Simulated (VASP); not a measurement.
Here is a VASP 6.6.1 calculation.

INCAR

```
PREC     = Accurate       # precision mode
ENCUT    = 500            # plane-wave cutoff, eV
EDIFF    = 1E-6           # SCF threshold, eV
ISMEAR   = 0              # smearing method
SIGMA    = 0.02           # smearing width, eV
LREAL    = False          # projectors in reciprocal space
LASPH    = True           # aspherical terms in the spheres
NELM     = 120            # most SCF steps
ALGO     = Normal         # electronic algorithm
ISIF     = 2              # what is computed and relaxed
LWAVE    = False          # write WAVECAR
LCHARG   = False          # write CHGCAR
GGA      = PS             # functional
NBANDS   = 11             # bands
GGA_COMPAT= False
```

Contents of KPOINTS:

```
Automatic mesh
0
Gamma
  9 9 9
```

The input POSCAR:

```
BP
1.0
   -0.0188344550      2.2469504855      2.2469504855
    2.2469504855     -0.0188344550      2.2469504855
    2.2469504855      2.2469504855     -0.0188344550
B P
1 1
Direct
   -0.0004003426     -0.0004003426     -0.0004003426
    0.2504003426      0.2504003426      0.2504003426
```

Potentials or basis: VASP PAW PBE potentials, release 64 (B, P).

Launch:

```console
$ cat potpaw_PBE.64/B/POTCAR potpaw_PBE.64/P/POTCAR > POTCAR
$ mpirun -np 1 vasp_std > vasp.out
```

Problem. Predict the band gap on the k mesh.

Solution. 1.03 eV (least direct gap 3.24 eV).

Problem. What does it give for the pressure?

Solution. 1.0 GPa.

Stress tensor (GPa, compression positive):
```
0.98 1.59 1.59
1.59 0.98 1.59
1.59 1.59 0.98
```

Caveat: the cell differs from its parent crystal (strained cell); the PAW data sets were made with another functional, which shifts forces and pressure a little; an odd mesh through Γ misses points on the zone boundary, where band edges can lie.

Time and hardware: the PBEsol single point behind this (2 atoms in its input) needed 10 s on one MPI rank of AMD EPYC 9R45 (Zen 5). The host was shared, so the time is rough.
